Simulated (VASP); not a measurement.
Here is a VASP 6.6.1 calculation.

INCAR

```
SYSTEM = TiNiS2
PREC = Accurate
ENCUT = 520
EDIFF = 1E-6
ISMEAR = 0
SIGMA = 0.1
LREAL = .FALSE.
LASPH = .TRUE.
NELM = 60
ALGO = Normal
ISIF = 2
LWAVE = .FALSE.
LCHARG = .FALSE.
GGA = PE
NBANDS = 25
```

The input KPOINTS:

```
Automatic mesh
0
G
  18 18 8
  0 0 0
```

File POSCAR:

```
TiNiS2
1.0
    3.3200534272      0.0000000000      0.0000000000
   -1.6600267136      2.8752506099      0.0000000000
    0.0000000000      0.0000000000      6.0406577993
Ti Ni S
1 1 2
Direct
    0.6666666667      0.3333333333      0.0000000000
    0.6666666667      0.3333333333      0.5000000000
    0.0000000000      0.0000000000      0.2516766120
    0.0000000000      0.0000000000      0.7483233880
```

Potentials or basis: VASP PAW PBE potentials, release 64 (Ti_sv, Ni, S).

The run is started by

```console
$ cat potpaw_PBE.64/Ti_sv/POTCAR potpaw_PBE.64/Ni/POTCAR potpaw_PBE.64/S/POTCAR > POTCAR
$ mpirun -np 1 vasp_std > vasp.out
```

(1) What does it give for the pressure?

(2) Predict the band gap on the k mesh.

Results:

(1) 0.1 GPa.

(2) zero (bands 17 and 18 overlap by 0.07 eV).

Caveat: the run has no spin polarisation.

The PBE single point behind this (4 atoms in its input) took 2.5 min on one MPI rank of Intel Xeon 6975P-C (Granite Rapids). The host was shared, so the time is rough.
